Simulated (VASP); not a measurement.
Input of a VASP 6.6.1 run:

The input INCAR:

```
ALGO = Normal
EDIFF = 1E-7
EDIFFG = -0.01
ENCUT = 600
GGA = PE
GGA_COMPAT = False
IBRION = 2
ISIF = 3
ISMEAR = 0
LASPH = True
LCHARG = False
LREAL = False
LWAVE = False
NELM = 120
NELMIN = 4
NSW = 80
PREC = Accurate
SIGMA = 0.01
```

Contents of KPOINTS:

```
k-points
0
Gamma
  10 10 10
```

File POSCAR:

```
MgO
1.0
    0.0000000000      2.1085000000      2.1085000000
    2.1085000000      0.0000000000      2.1085000000
    2.1085000000      2.1085000000      0.0000000000
Mg O
1 1
Direct
    0.0000000000      0.0000000000      0.0000000000
    0.5000000000      0.5000000000      0.5000000000
```

Potentials or basis: VASP PAW PBE potentials, release 64 (Mg, O).

Run with:

```bash
$ cat potpaw_PBE.64/Mg/POTCAR potpaw_PBE.64/O/POTCAR > POTCAR
$ mpirun -np 1 vasp_std > vasp.out
```

Q: Predict the space group after relaxing (to 0.1 Å).

A: Fm-3m (No. 225).

Q: Predict the band gap on the k mesh.

A: 4.50 eV.

Q: What does it give for the relaxed cell?

A: a = 3.002 Å, b = 3.002 Å, c = 3.002 Å, α = 60.00°, β = 60.00°, γ = 60.00°.

The path:
```tsv
step	energy change (eV)	largest force (eV/Å)	pressure (GPa)	volume (Å³)
1	0.0000	0.0000	3.12	18.75
2	-0.0032	0.0000	-0.97	19.25
3	-0.0036	0.0000	0.00	19.12
```

As with any semilocal functional, this PBE gap is likely too small. Zero-point motion and thermal expansion aren't in these numbers.

Cost: the PBE cell relaxation behind this (2 atoms in its input) took 25 s of wall time on one MPI rank of Intel Xeon 8481C. The host was shared with other jobs.
